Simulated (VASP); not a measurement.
Wanted: the native input for a VASP 6.6.1 run.

```yaml
Task: single point
Functional: PBE-based global hybrid with 25 % exact exchange
Potentials_or_basis: VASP PAW PBE potentials, release 64 (Ca_sv, O)
Cutoff: 520 eV
k_mesh: 6 × 6 × 6
Occupations: fermi-dirac, width 0.05 eV
Spin: no spin polarisation
Dipole_correction: no
Grid_for_exact_exchange_PRECFOCK: Normal
Share_of_exact_exchange: 0.25
Further_INCAR_settings: ALGO = Normal; EDIFF = 1e-06; NBANDS = 15
```

CaO:

```
CELL_PARAMETERS angstrom
0.00000 2.40356 2.40356
2.40356 0.00000 2.40356
2.40356 2.40356 0.00000
ATOMIC_POSITIONS crystal
Ca 0.00000 0.00000 0.00000
O 0.50000 0.50000 0.50000
```

These files were run (other wordings do the same):

POSCAR

```
CaO
1.0
    0.0000000000      2.4035556960      2.4035556960
    2.4035556960      0.0000000000      2.4035556960
    2.4035556960      2.4035556960      0.0000000000
Ca O
1 1
Direct
    0.0000000000      0.0000000000      0.0000000000
    0.5000000000      0.5000000000      0.5000000000
```

INCAR.step1

```
SYSTEM = CaO
PREC = Accurate ; ENCUT = 520
EDIFF = 1E-5 ; ISMEAR = -1
SIGMA = 0.05 ; LREAL = .False.
LASPH = .True. ; NELM = 80
ALGO = Normal ; ISIF = 2
LWAVE = .True. ; LCHARG = .False.
NBANDS = 15 ; GGA = PE
```

INCAR.step2

```
SYSTEM = CaO
PREC = Accurate ; ENCUT = 520
EDIFF = 1E-6 ; ISMEAR = -1
SIGMA = 0.05 ; LREAL = .False.
LASPH = .True. ; NELM = 80
ALGO = Normal ; ISIF = 2
LWAVE = .False. ; LCHARG = .False.
GGA = PE ; LHFCALC = .True.
AEXX = 0.25 ; PRECFOCK = Normal
NBANDS = 15 ; ISTART = 1
```

KPOINTS

```
regular mesh
0
Gamma
  6 6 6
  0 0 0
```

Potentials or basis: VASP PAW PBE potentials, release 64 (Ca_sv, O).

Launch:

```bash
$ cat potpaw_PBE.64/Ca_sv/POTCAR potpaw_PBE.64/O/POTCAR > POTCAR
$ cp INCAR.step1 INCAR
$ mpirun -np 1 vasp_std > vasp.out
$ cp INCAR.step2 INCAR
$ mpirun -np 1 vasp_std > vasp.out
```

It gave:

```
Pressure               : -0.1 GPa
Band gap on the k mesh : 6.05 eV (least direct gap 6.48 eV)
```

Caveat: the PAW data sets were made with another functional, which shifts forces and pressure a little.

It took 22 min on 1 thread of Intel(R) Xeon(R) Platinum 8488C (Sapphire Rapids), with other jobs on the host, peak memory 0.18 GiB.
